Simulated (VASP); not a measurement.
# ZrN (Fm-3m) in VASP: single point with PBE

Aim: the single point of ZrN with PBE.

All numbers are computed with VASP 6.6.1; they aren't measurements. Logs are shortened: lines on timing, memory, paths and dates and some standing lists are left out, and cuts for length are marked.

## (1) The cell of the first run

It takes space group Fm-3m (No. 225, cubic). The conventional cell has a = 4.595 Å, b = 4.595 Å, c = 4.595 Å, α = 90.00°, β = 90.00°, γ = 90.00°. Zr (site symmetry m-3m) has 6 N at 2.30 Å within 3.0 Å. Within 3.0 Å of N (site symmetry m-3m) lie 6 Zr at 2.30 Å.

## (2) Single point, PBE

File INCAR:

```
SYSTEM = ZrN
PREC = Accurate
ENCUT = 600
EDIFF = 1E-6
ISMEAR = 0
SIGMA = 0.1
LREAL = .False.
LASPH = .True.
NELM = 120
ALGO = Normal
ISIF = 2
LWAVE = .False.
LCHARG = .False.
GGA = PE
NBANDS = 16
GGA_COMPAT = .False.
```

File KPOINTS:

```
Automatic mesh
0
Gamma
  16 16 16
  0 0 0
```

File POSCAR:

```
ZrN
1.0
    0.0000000000      2.2975649457      2.2975649457
    2.2975649457      0.0000000000      2.2975649457
    2.2975649457      2.2975649457      0.0000000000
Zr N
1 1
Direct
    0.0000000000      0.0000000000      0.0000000000
    0.5000000000      0.5000000000      0.5000000000
```

Potentials or basis: VASP PAW PBE potentials, release 64 (Zr_sv, N).

Started as:

```console
$ cat potpaw_PBE.64/Zr_sv/POTCAR potpaw_PBE.64/N/POTCAR > POTCAR
$ mpirun -np 1 vasp_std > vasp.out
```

OUTCAR:

```text
SYSTEM = ZrN
   PREC = Accurate
   ENCUT = 600
   EDIFF = 1E-6
   ISMEAR = 0
   LREAL = .False.
   LASPH = .True.
   NELM = 120
   ISIF = 2
   GGA = PE

 ion  position               nearest neighbor table
   1  0.000  0.000  0.000-   2 2.30   2 2.30   2 2.30   2 2.30   2 2.30   2 2.30
   2  0.500  0.500  0.500-   1 2.30   1 2.30   1 2.30   1 2.30   1 2.30   1 2.30

  LATTYP: Found a face centered cubic cell.
 ALAT       =     4.5951298914

  Lattice vectors:

 A1 = (   0.0000000000,   2.2975649457,   2.2975649457)
 A2 = (   2.2975649457,   0.0000000000,   2.2975649457)
 A3 = (   2.2975649457,   2.2975649457,   0.0000000000)

Analysis of symmetry for initial positions (statically):
=====================================================================
 Subroutine PRICEL returns:
 Original cell was already a primitive cell.

 Routine SETGRP: Setting up the symmetry group for a
 face centered cubic supercell.

 Subroutine GETGRP returns: Found 48 space group operations
 (whereof 48 operations were pure point group operations)
 out of a pool of 48 trial point group operations.

The static configuration has the point symmetry O_h .

Analysis of symmetry for dynamics (positions and initial velocities):
=====================================================================
 Subroutine PRICEL returns:
 Original cell was already a primitive cell.

 Routine SETGRP: Setting up the symmetry group for a
 face centered cubic supercell.

 Subroutine GETGRP returns: Found 48 space group operations
 (whereof 48 operations were pure point group operations)
 out of a pool of 48 trial point group operations.

The dynamic configuration has the point symmetry O_h .

 Subroutine INISYM returns: Found 48 space group operations
 (whereof 48 operations are pure point group operations),
 and found     1 'primitive' translations

----------------------------------------------------------------------------------------

                                     Primitive cell

  volume of cell :      24.2568

  direct lattice vectors                    reciprocal lattice vectors
     0.000000000  2.297564946  2.297564946    -0.217621705  0.217621705  0.217621705
     2.297564946  0.000000000  2.297564946     0.217621705 -0.217621705  0.217621705
     2.297564946  2.297564946  0.000000000     0.217621705  0.217621705 -0.217621705

  length of vectors
     3.249247507  3.249247507  3.249247507     0.376931849  0.376931849  0.376931849

  position of ions in fractional coordinates (direct lattice)
[... 75 lines left out ...]
   LSORBIT =      F    spin-orbit coupling
   LASPH  =      T    aspherical Exc in radial PAW
   ENCUT  =  600.0 eV  44.10 Ry    6.64 a.u.   6.49  6.49  6.49*2*pi/ulx,y,z
   NELM   =    120;   NELMIN=  2; NELMDL= -5     # of ELM steps
   EDIFF  = 0.1E-05   stopping-criterion for ELM
   LREAL  =      F    real-space projection
   EDIFFG = 0.1E-04   stopping-criterion for IOM
   NSW    =      0    number of steps for IOM
   IBRION =     -1    ionic relax: 0-MD 1-quasi-New 2-CG
   NFREE  =      0    steps in history (QN), initial steepest desc. (CG)
   ISIF   =      2    stress and relaxation
   ISYM   =      2    0-nonsym 1-usesym 2-fastsym
   POTIM  = 0.5000    time-step for ionic-motion
   TEBEG  =    0.0;   TEEND  =   0.0 temperature during run
   PSTRESS=    0.0 pullay stress
   NELECT =      17.0000    total number of electrons
   NUPDOWN=      -1.0000    fix difference up-down
   EMIN   =  10.00;   EMAX   =-10.00  energy-range for DOS
   EFERMI =   0.00;   METHOD = LEGACY
   ISMEAR =     0;   SIGMA  =   0.10  broadening in eV -4-tet -1-fermi 0-gaus
   EFERMI_NEDOS =   21; number of points for ismear=-14 and -15
   IALGO  =     38    algorithm
   IMIX   =      4    mixing-type and parameters
     AMIX     =   0.40;   BMIX     =  1.00
     AMIX_MAG =   1.60;   BMIX_MAG =  1.00
  volume/ion in A,a.u.               =      12.13        81.85
  Fermi-wavevector in a.u.,A,eV,Ry     =   1.454164  2.747971 28.770778  2.114592
  Thomas-Fermi vector in A             =   2.571346
   LORBIT       =      0    0 simple, 1 ext, 2 COOP (PROOUT), +10 PAW based schemes
   GGA     = PE    functional components
   LHFCALC =     F    Hartree Fock is set to
   AEXX    =    0.0000 exact exchange contribution
   IVDW    =     0    specifies the selected vdW correction
   LEPSILON=     F    determine dielectric tensor
   LRPA    =     F    only Hartree local field effects (RPA)
 non-spin polarized calculation
 Gauss-broadening in eV      SIGMA  =   0.10
  energy-cutoff  :      600.00
  volume of cell :       24.26
 maximum number of plane-waves:       869
 NGX is ok and might be reduce to    28
   NGX = 13   NGY = 13   NGZ = 13

 number of electron      17.0000000 magnetization

 Free energy of the ion-electron system (eV)
  ---------------------------------------------------
  ext. energy  EPLUGINS =         0.00000000
  ---------------------------------------------------
  free energy    TOTEN  =       -20.37470540 eV

  energy without entropy =      -20.37093175  energy(sigma->0) =      -20.37281857

 E-fermi :  11.8828     XC(G=0): -12.4691

 val. band max:       11.8751954617   @ k =   0.4375   0.1875   0.0625
 cond. band min:      11.8893628168   @ k =  -0.1250   0.0625   0.0000
 fundamental gap:      0.0141673551
 Fermi energy:        11.8828306565

 k-point     1 :       0.0000    0.0000    0.0000
  band No.  band energies     occupation
      1     -37.7280      2.00000
      2     -15.3559      2.00000
      3     -15.3559      2.00000
      4     -15.3559      2.00000
      5      -4.3614      2.00000
      6       9.2355      2.00000
[... 433 lines left out ...]
      3     -15.3831      2.00000
      4     -15.3571      2.00000
      5      -4.1580      2.00000
      6       8.3479      2.00000
[... 8 lines left out ...]
     15      21.7390      0.00000
     16      32.0208      0.00000

 [... further k-points ...]
[... 5 lines left out ...]
  --------------------------------------------------------------------------------------
  -------------------------------------------------------------------------------------
  Total        0.0104520      0.0104520      0.0104520      0.0000000      0.0000000     -0.0000000
  in kB        0.6903609      0.6903609      0.6903609      0.0000000      0.0000000     -0.0000000
  external PRESSURE =       0.6903609 kB  Pullay stress =       0.0000000 kB

 VOLUME and BASIS-vectors are now :
 -----------------------------------------------------------------------------
  energy-cutoff  :      600.00
  volume of cell :       24.26
      direct lattice vectors                 reciprocal lattice vectors
     0.000000000  2.297564946  2.297564946    -0.217621705  0.217621705  0.217621705
     2.297564946  0.000000000  2.297564946     0.217621705 -0.217621705  0.217621705
     2.297564946  2.297564946  0.000000000     0.217621705  0.217621705 -0.217621705

 POSITION                                       TOTAL-FORCE (eV/Angst)
 -----------------------------------------------------------------------------------
      0.00000      0.00000      0.00000        -0.000000     -0.000000     -0.000000
      2.29756      2.29756      2.29756         0.000000      0.000000      0.000000
 -----------------------------------------------------------------------------------
    total drift:                                0.000000      0.000000      0.000000

  FREE ENERGIE OF THE ION-ELECTRON SYSTEM (eV)
  ---------------------------------------------------
  free  energy   TOTEN  =       -20.3747054021 eV

  energy  without entropy=      -20.3709317465  energy(sigma->0) =      -20.37281857
```

OSZICAR:

```text
N       E                     dE             d eps       ncg     rms          rms(c)
DAV:   1     0.128366618518E+03    0.12837E+03   -0.99645E+03  4640   0.118E+03
DAV:   2    -0.186359676197E+02   -0.14700E+03   -0.13773E+03  6096   0.325E+02
DAV:   3    -0.237768636224E+02   -0.51409E+01   -0.51123E+01  6656   0.573E+01
DAV:   4    -0.238423579968E+02   -0.65494E-01   -0.65474E-01  5928   0.559E+00
DAV:   5    -0.238433224198E+02   -0.96442E-03   -0.96440E-03  6480   0.476E-01    0.214E+01
DAV:   6    -0.205380363618E+02    0.33053E+01   -0.72326E+00  5488   0.260E+01    0.819E+00
DAV:   7    -0.204041124490E+02    0.13392E+00   -0.52823E-01  5528   0.673E+00    0.661E+00
DAV:   8    -0.203892242537E+02    0.14888E-01   -0.23512E-01  6248   0.440E+00    0.367E+00
DAV:   9    -0.203747818208E+02    0.14442E-01   -0.48238E-02  5184   0.205E+00    0.960E-01
DAV:  10    -0.203747242435E+02    0.57577E-04   -0.20198E-03  5656   0.481E-01    0.124E-01
DAV:  11    -0.203747099760E+02    0.14267E-04   -0.47189E-05  5984   0.580E-02    0.723E-02
DAV:  12    -0.203747059261E+02    0.40499E-05   -0.79594E-06  5560   0.222E-02    0.588E-03
DAV:  13    -0.203747054021E+02    0.52404E-06   -0.23273E-07  3072   0.548E-03
   1 F= -.20374705E+02 E0= -.20372819E+02  d E =-.377366E-02
```

stdout:

```text
POSCAR found type information on POSCAR ZrN
 POSCAR found :  2 types and       2 ions
 scaLAPACK will be used
 LDA part: xc-table for (Slater+PW92), standard interpolation
 POSCAR, INCAR and KPOINTS ok, starting setup
 FFT: planning ... GRIDC
 FFT: planning ... GRID_SOFT
 FFT: planning ... GRID
 WAVECAR not read
 entering main loop
```

Wall time 2.5 min (1 thread of Intel Xeon 8259CL, shared host); peak memory 0.21 GiB.

What came out:

```
Free energy            : -20.3747 eV
Pressure               : 0.1 GPa
Band gap on the k mesh : zero (an odd number of electrons rules out a gap without spin polarisation)
```

Caveat: an odd number of electrons without spin polarisation forces a metal; a magnetic or distorted state may lie lower.
